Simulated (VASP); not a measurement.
# Si3C4 (Im-3m) in VASP: relaxation of cell and atoms with PBE

Aim: the relaxation of cell and atoms of Si3C4 with PBE.

Everything below comes from runs of VASP 6.6.1. Logs are shortened: lines on timing, memory, paths and dates and some standing lists are left out, and cuts for length are marked.

## 1. The cell of the first run

The structure is cubic, space group Im-3m (No. 229). The conventional cell has a = 6.091 Å, b = 6.091 Å, c = 6.091 Å, α = 90.00°, β = 90.00°, γ = 90.00°. Within 3.5 Å of Si (site symmetry 4/mmm) lie 8 C at 2.64 Å and 4 Si at 3.05 Å. Within 3.5 Å of C (site symmetry -3m) lie 6 Si at 2.64 Å and 6 C at 3.05 Å.

The cell was generated, and may not be a known phase.

## 2. Relaxation of cell and atoms, PBE

File INCAR:

```
SYSTEM = Si3C4
  PREC = Accurate
  ENCUT = 600
  EDIFF = 1E-7
  ISMEAR = 0
  SIGMA = 0.2
  LREAL = .False.
  LASPH = .True.
  NELM = 120
  ALGO = Normal
  ISIF = 3
  LWAVE = .False.
  LCHARG = .False.
  GGA = PE
  IBRION = 2
  NSW = 36
  EDIFFG = -0.08
  GGA_COMPAT = .False.
  NELMIN = 4
```

File KPOINTS:

```
regular mesh
0
Gamma
  4 4 4
  0 0 0
```

File POSCAR:

```
Si3C4
1.0
   -3.0455736300      3.0455736300      3.0455736300
    3.0455736300     -3.0455736300      3.0455736300
    3.0455736300      3.0455736300     -3.0455736300
Si C
3 4
Direct
    0.0000000000      0.5000000000      0.5000000000
    0.5000000000      0.0000000000      0.5000000000
    0.5000000000      0.5000000000      0.0000000000
    0.5000000000      0.5000000000      0.5000000000
    0.0000000000      0.0000000000      0.5000000000
    0.0000000000      0.5000000000      0.0000000000
    0.5000000000      0.0000000000      0.0000000000
```

Potentials or basis: VASP PAW PBE potentials, release 64 (Si, C).

Started as:

```sh
cat potpaw_PBE.64/Si/POTCAR potpaw_PBE.64/C/POTCAR > POTCAR
mpirun -np 1 vasp_std > vasp.out
```

OUTCAR:

```text
SYSTEM = Si3C4
   PREC = Accurate
   ENCUT = 600
   EDIFF = 1E-7
   ISMEAR = 0
   LREAL = .False.
   LASPH = .True.
   NELM = 120
   ISIF = 3
   GGA = PE
   IBRION = 2
   NSW = 36
   EDIFFG = -0.08
   NELMIN = 4

 ion  position               nearest neighbor table
   1  0.000  0.500  0.500-   2 3.05   3 3.05   3 3.05   2 3.05
   2  0.500  0.000  0.500-   1 3.05   3 3.05   3 3.05   1 3.05
   3  0.500  0.500  0.000-   1 3.05   2 3.05   2 3.05   1 3.05
   4  0.500  0.500  0.500-
   5  0.000  0.000  0.500-
   6  0.000  0.500  0.000-
   7  0.500  0.000  0.000-

  LATTYP: Found a body centered cubic cell.
 ALAT       =     6.0911472600

  Lattice vectors:

 A1 = (  -3.0455736300,   3.0455736300,   3.0455736300)
 A2 = (   3.0455736300,  -3.0455736300,   3.0455736300)
 A3 = (   3.0455736300,   3.0455736300,  -3.0455736300)

Analysis of symmetry for initial positions (statically):
=====================================================================
 Subroutine PRICEL returns:
 Original cell was already a primitive cell.

 Routine SETGRP: Setting up the symmetry group for a
 body centered cubic supercell.

 Subroutine GETGRP returns: Found 48 space group operations
 (whereof 48 operations were pure point group operations)
 out of a pool of 48 trial point group operations.

The static configuration has the point symmetry O_h .

Analysis of symmetry for dynamics (positions and initial velocities):
=====================================================================
 Subroutine PRICEL returns:
 Original cell was already a primitive cell.

 Routine SETGRP: Setting up the symmetry group for a
 body centered cubic supercell.

 Subroutine GETGRP returns: Found 48 space group operations
 (whereof 48 operations were pure point group operations)
 out of a pool of 48 trial point group operations.

The dynamic configuration has the point symmetry O_h .

 Subroutine INISYM returns: Found 48 space group operations
 (whereof 48 operations are pure point group operations),
 and found     1 'primitive' translations

----------------------------------------------------------------------------------------

                                     Primitive cell

  volume of cell :     112.9971

  direct lattice vectors                    reciprocal lattice vectors
    -3.045573630  3.045573630  3.045573630     0.000000000  0.164172685  0.164172685
     3.045573630 -3.045573630  3.045573630     0.164172685  0.000000000  0.164172685
     3.045573630  3.045573630 -3.045573630     0.164172685  0.164172685  0.000000000

  length of vectors
     5.275088265  5.275088265  5.275088265     0.232175238  0.232175238  0.232175238

  position of ions in fractional coordinates (direct lattice)
     0.000000000  0.500000000  0.500000000
     0.500000000  0.000000000  0.500000000
     0.500000000  0.500000000  0.000000000
     0.500000000  0.500000000  0.500000000
     0.000000000  0.000000000  0.500000000
     0.000000000  0.500000000  0.000000000
     0.500000000  0.000000000  0.000000000

  ion indices of the primitive-cell ions
   primitive index   ion index
                 1           1
                 2           2
                 3           3
                 4           4
                 5           5
                 6           6
                 7           7

----------------------------------------------------------------------------------------

 KPOINTS: regular mesh

Automatic generation of k-mesh.
 Grid dimensions read from file:
 generate k-points for:    4    4    4

 Generating k-lattice:

  Cartesian coordinates                     Fractional coordinates (reciprocal lattice)
     0.000000000  0.041043171  0.041043171     0.250000000  0.000000000  0.000000000
     0.041043171  0.000000000  0.041043171     0.000000000  0.250000000  0.000000000
     0.041043171  0.041043171  0.000000000     0.000000000  0.000000000  0.250000000

  Length of vectors
     0.058043809  0.058043809  0.058043809

  Shift w.r.t. Gamma in fractional coordinates (k-lattice)
     0.000000000  0.000000000  0.000000000

 Subroutine IBZKPT returns following result:
 ===========================================

 Found      8 irreducible k-points:

 Following reciprocal coordinates:
            Coordinates               Weight
  0.000000  0.000000  0.000000      1.000000
  0.250000  0.000000  0.000000     12.000000
  0.500000  0.000000  0.000000      6.000000
  0.250000  0.250000  0.000000     24.000000
  0.250000  0.250000  0.250000      2.000000
 -0.250000  0.250000  0.250000      6.000000
  0.500000  0.500000  0.250000     12.000000
  0.500000  0.500000  0.500000      1.000000
   k-points           NKPTS =      8   k-points in BZ     NKDIM =      8   number of bands    NBANDS=     18
   number of dos      NEDOS =    301   number of ions     NIONS =      7
   total plane-waves  NPLWV =  74088
   dimension x,y,z NGX =    42 NGY =   42 NGZ =   42
   dimension x,y,z NGXF=    84 NGYF=   84 NGZF=   84
   ions per type =               3   4
   NGX,Y,Z   is equivalent  to a cutoff of  13.24, 13.24, 13.24 a.u.
   NGXF,Y,Z  is equivalent  to a cutoff of  26.47, 26.47, 26.47 a.u.
 SYSTEM =  Si3C4
   PREC   = accura    normal or accurate (medium, high low for compatibility)
   ISTART =      0    job   : 0-new  1-cont  2-samecut
   ICHARG =      2    charge: 1-file 2-atom 10-const
   ISPIN  =      1    spin polarized calculation?
   LNONCOLLINEAR =      F non collinear calculations
   LSORBIT =      F    spin-orbit coupling
   LASPH  =      T    aspherical Exc in radial PAW
   ENCUT  =  600.0 eV  44.10 Ry    6.64 a.u.  10.54 10.54 10.54*2*pi/ulx,y,z
   NELM   =    120;   NELMIN=  4; NELMDL= -5     # of ELM steps
   EDIFF  = 0.1E-06   stopping-criterion for ELM
   LREAL  =      F    real-space projection
   EDIFFG = -.8E-01   stopping-criterion for IOM
   NSW    =     36    number of steps for IOM
   IBRION =      2    ionic relax: 0-MD 1-quasi-New 2-CG
   NFREE  =      1    steps in history (QN), initial steepest desc. (CG)
   ISIF   =      3    stress and relaxation
   ISYM   =      2    0-nonsym 1-usesym 2-fastsym
   POTIM  = 0.5000    time-step for ionic-motion
   TEBEG  =    0.0;   TEEND  =   0.0 temperature during run
   PSTRESS=    0.0 pullay stress
   NELECT =      28.0000    total number of electrons
   NUPDOWN=      -1.0000    fix difference up-down
   EMIN   =  10.00;   EMAX   =-10.00  energy-range for DOS
   EFERMI =   0.00;   METHOD = LEGACY
   ISMEAR =     0;   SIGMA  =   0.20  broadening in eV -4-tet -1-fermi 0-gaus
   EFERMI_NEDOS =   21; number of points for ismear=-14 and -15
   IALGO  =     38    algorithm
   IMIX   =      4    mixing-type and parameters
     AMIX     =   0.40;   BMIX     =  1.00
     AMIX_MAG =   1.60;   BMIX_MAG =  1.00
  volume/ion in A,a.u.               =      16.14       108.93
  Fermi-wavevector in a.u.,A,eV,Ry     =   1.028265  1.943139 14.385835  1.057329
  Thomas-Fermi vector in A             =   2.162253
   LORBIT       =      0    0 simple, 1 ext, 2 COOP (PROOUT), +10 PAW based schemes
   GGA     = PE    functional components
   LHFCALC =     F    Hartree Fock is set to
   AEXX    =    0.0000 exact exchange contribution
   IVDW    =     0    specifies the selected vdW correction
   LEPSILON=     F    determine dielectric tensor
   LRPA    =     F    only Hartree local field effects (RPA)
 conjugate gradient relaxation of ions
 non-spin polarized calculation
 Gauss-broadening in eV      SIGMA  =   0.20
  energy-cutoff  :      600.00
  volume of cell :      113.00
 maximum number of plane-waves:      3805
   NGX = 21   NGY = 21   NGZ = 21

--------------------------------------- Ionic step        1  -------------------------------------------

 number of electron      27.9999998 magnetization

 Free energy of the ion-electron system (eV)
  ---------------------------------------------------
  ext. energy  EPLUGINS =         0.00000000
  ---------------------------------------------------
  free energy    TOTEN  =       -32.21336472 eV

  energy without entropy =      -32.09115556  energy(sigma->0) =      -32.15226014

 E-fermi :   3.7802     XC(G=0):  -9.7183

 val. band max:        3.7691138958   @ k =   0.2500   0.2500   0.0000
 cond. band min:       3.9016704468   @ k =   0.2500   0.2500   0.0000
 fundamental gap:      0.1325565511
 Fermi energy:         3.7802149942

 k-point     1 :       0.0000    0.0000    0.0000
  band No.  band energies     occupation
      1      -8.7566      2.00000
      2      -4.5879      2.00000
      3      -4.5879      2.00000
      4      -4.5879      2.00000
      5      -1.2937      2.00000
      6      -1.2937      2.00000
[... 10 lines left out ...]
     17       5.5589      0.00000
     18       5.5590      0.00000
[... 249 lines left out ...]
 POSITION                                       TOTAL-FORCE (eV/Angst)
 -----------------------------------------------------------------------------------
      2.56160      0.00000      0.00000         0.000000     -0.000000      0.000000
      0.00000      2.56160      0.00000        -0.000000      0.000000     -0.000000
      0.00000      0.00000      2.56160         0.000000     -0.000000     -0.000000
      1.28080      1.28080      1.28080        -0.000000      0.000000      0.000000
      1.28080      1.28080     -1.28080        -0.000000      0.000000     -0.000000
      1.28080     -1.28080      1.28080         0.000000     -0.000000      0.000000
     -1.28080      1.28080      1.28080        -0.000000      0.000000     -0.000000
 -----------------------------------------------------------------------------------
    total drift:                               -0.000000     -0.000000      0.000000

  FREE ENERGIE OF THE ION-ELECTRON SYSTEM (eV)
  ---------------------------------------------------
  free  energy   TOTEN  =       -38.2588651639 eV

  energy  without entropy=      -38.1878043484  energy(sigma->0) =      -38.22333476

--------------------------------------- Ionic step        4  -------------------------------------------

 number of electron      28.0000001 magnetization

 Free energy of the ion-electron system (eV)
  ---------------------------------------------------
  ext. energy  EPLUGINS =         0.00000000
  ---------------------------------------------------
  free energy    TOTEN  =       -38.26147292 eV

  energy without entropy =      -38.18972107  energy(sigma->0) =      -38.22559699

 E-fermi :   9.9010     XC(G=0): -11.9359

 val. band max:        9.8949699343   @ k =   0.5000   0.5000   0.5000
 cond. band min:       9.9050273470   @ k =   0.0000   0.0000   0.0000
 fundamental gap:      0.0100574127
 Fermi energy:         9.9010008336

 k-point     1 :       0.0000    0.0000    0.0000
  band No.  band energies     occupation
      1      -7.6699      2.00000
      2       0.2770      2.00000
      3       0.2770      2.00000
      4       0.2770      2.00000
      5       1.2515      2.00000
      6       1.2515      2.00000
[... 10 lines left out ...]
     17      12.6039      0.00000
     18      12.6039      0.00000
[... 167 lines left out ...]
 POSITION                                       TOTAL-FORCE (eV/Angst)
 -----------------------------------------------------------------------------------
      2.55193      0.00000      0.00000         0.000000      0.000000      0.000000
      2.55193      0.00000      2.55193         0.000000     -0.000000      0.000000
      2.55193      2.55193      0.00000         0.000000     -0.000000     -0.000000
      1.27596      1.27596      1.27596         0.000000      0.000000      0.000000
     -1.27596      3.82789      1.27596        -0.000000      0.000000      0.000000
     -1.27596      1.27596      3.82789        -0.000000     -0.000000     -0.000000
      1.27596      3.82789     -1.27596        -0.000000      0.000000     -0.000000
 -----------------------------------------------------------------------------------
    total drift:                               -0.000000      0.000000     -0.000000

  FREE ENERGIE OF THE ION-ELECTRON SYSTEM (eV)
  ---------------------------------------------------
  free  energy   TOTEN  =       -38.2614729218 eV

  energy  without entropy=      -38.1897210673  energy(sigma->0) =      -38.22559699

 reached required accuracy - stopping structural energy minimisation
```

It took 2.2 min on 1 thread of Intel Xeon 8481C, shared host; peak memory 0.26 GiB.

Results:

- Free energy: -38.2615 eV
- Relaxed volume: 9.50 Å³/atom
- Relaxed cell: a = 4.420 Å, b = 4.420 Å, c = 4.420 Å, α = 109.47°, β = 109.47°, γ = 109.47°
- Space group after relaxing (to 0.1 Å): Im-3m (No. 229)
- Energy gained by relaxing: 864.0 meV/atom
- Ionic steps: 4
- Pressure after relaxing: 0.4 GPa
- Band gap on the k mesh: zero (bands 14 and 15 overlap by 3.25 eV)

Step by step:
```csv
step,energy change (eV),largest force (eV/Å),pressure (GPa),volume (Å³)
1,0.0000,0.0000,-25.40,113.00
2,-5.5121,0.0000,-16.06,76.10
3,-6.0455,0.0000,-1.45,67.24
4,-6.0481,0.0000,0.36,66.48
```

Final structure:
```cif
data_structure
_symmetry_space_group_name_H-M 'P 1'
_symmetry_Int_Tables_number 1
_cell_length_a 4.4201
_cell_length_b 4.4201
_cell_length_c 4.4201
_cell_angle_alpha 109.471
_cell_angle_beta 109.471
_cell_angle_gamma 109.471
_cell_volume 66.48
loop_
_atom_site_label
_atom_site_type_symbol
_atom_site_fract_x
_atom_site_fract_y
_atom_site_fract_z
_atom_site_occupancy
Si1 Si 0.00000 0.50000 0.50000 1
Si2 Si 0.50000 0.00000 0.50000 1
Si3 Si 0.50000 0.50000 0.00000 1
C1 C 0.50000 0.50000 0.50000 1
C2 C 0.00000 0.00000 0.50000 1
C3 C 0.00000 0.50000 0.00000 1
C4 C 0.50000 0.00000 0.00000 1
```

Caveat: the k points lie up to 0.44 Å⁻¹ apart in the final cell, too coarse for converged energies and pressures of a metal; the volume moved by over 15 % at a fixed basis, so the end points are rough.
